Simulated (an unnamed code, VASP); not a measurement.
PtC2 in VASP and in the unnamed code

INCAR

```
PREC     = Accurate       # precision mode
ENCUT    = 600            # plane-wave cutoff, eV
EDIFF    = 1E-6           # SCF threshold, eV
ISMEAR   = 0              # smearing method
SIGMA    = 0.1            # smearing width, eV
LREAL    = F              # projectors in reciprocal space
LASPH    = T              # aspherical terms in the spheres
NELM     = 80             # most SCF steps
ALGO     = Normal         # electronic algorithm
ISIF     = 3              # what is computed and relaxed
LWAVE    = F              # write WAVECAR
LCHARG   = F              # write CHGCAR
GGA      = PE             # functional
IBRION   = 2              # ionic algorithm
NSW      = 100            # ionic steps
EDIFFG   = -0.01          # ionic threshold
```

KPOINTS

```
Automatic mesh
0
Gamma
  14 14 10
```

POSCAR

```
PtC2
1.0
    3.2000348947      0.0000000000      0.0000000000
    0.0000000000      3.2000348947      0.0000000000
    0.0000000000      0.0000000000      4.8817277547
Pt C
1 2
Direct
    0.0000000000      0.0000000000      0.0000000000
    0.5000000000      0.0000000000      0.2258013243
    0.0000000000      0.5000000000      0.7741986757
```

Input for the unnamed code:

```yaml
crystal:
  lattice:
    - [3.2000348947, 0.0, 0.0]
    - [0.0, 3.2000348947, 0.0]
    - [0.0, 0.0, 4.8817277547]
  atoms:
    - { symbol: Pt, position: [0.0, 0.0, 0.0] }
    - { symbol: C, position: [0.5, 0.0, 0.2258013243] }
    - { symbol: C, position: [0.0, 0.5, 0.7741986757] }
basis:
  ecutwfc: 420
kpoints:
  mp_grid: { grid: [14, 14, 10] }
hamiltonian:
  xc: pbe
scf:
  occupations: { method: gaussian, width: 0.1 }
output:
  forces: true
  stress: true
  eigenvalues: true
  write_density: true
  write_potential: true
  elf: true
  volumetric_format: npy
relax:
  adjacent_minimum: "off"
  f_tol: 0.01
  max_steps: 80
  cell: { stress_tol: 0.05 }
```

Change from the starting cell: ordered vacancies on the cation sites of zinc blende (P-4m2, No. 115).

Alike in both runs: task relaxation of cell and atoms; functional PBE; k mesh 14 × 14 × 10; occupations gaussian, width 0.1 eV; no spin polarisation.

|  | VASP | unnamed code |
| --- | --- | --- |
| version | VASP 6.6.1 | unnamed code |
| potentials or method | VASP PAW PBE potentials, release 64 (Pt, C) | scalar-relativistic, plane waves, PAW |
| plane-wave cutoff (eV) | 600 | 420 |
| valence electrons in the cell | 18 | 26 |

```tsv
	VASP	unnamed code	unnamed code less VASP
gap on the k mesh at the Fermi level, each at its own relaxed structure (eV)	none	none	-
relaxed volume (Å³/atom)	16.54	16.54	+0.004
relaxed length of the cell vector where the two differ most in proportion (Å)	4.923	4.915	-0.0082
```

A gap of «none» marks a metal or a gap that the smearing closes. VASP's potentials hold 18 valence electrons a cell and the unnamed code's 26, so a difference there can come from the potentials and not from the codes.

Spin-orbit coupling is off throughout.

Run times:

- unnamed code: 180 s of wall time on 1 thread of an Intel Xeon at 2.7 GHz, started by `dft run input.yaml --threads 1 --pin off --max-ram 2560MiB --backend cpu --events-out ev --progress --plain --runs-dir out`.

Each time is that of a single run on a shared host, so it is rough. The unnamed code's time covers its whole relaxation, of 7 steps. The unnamed code was a development build. These times show the scale of the cost.
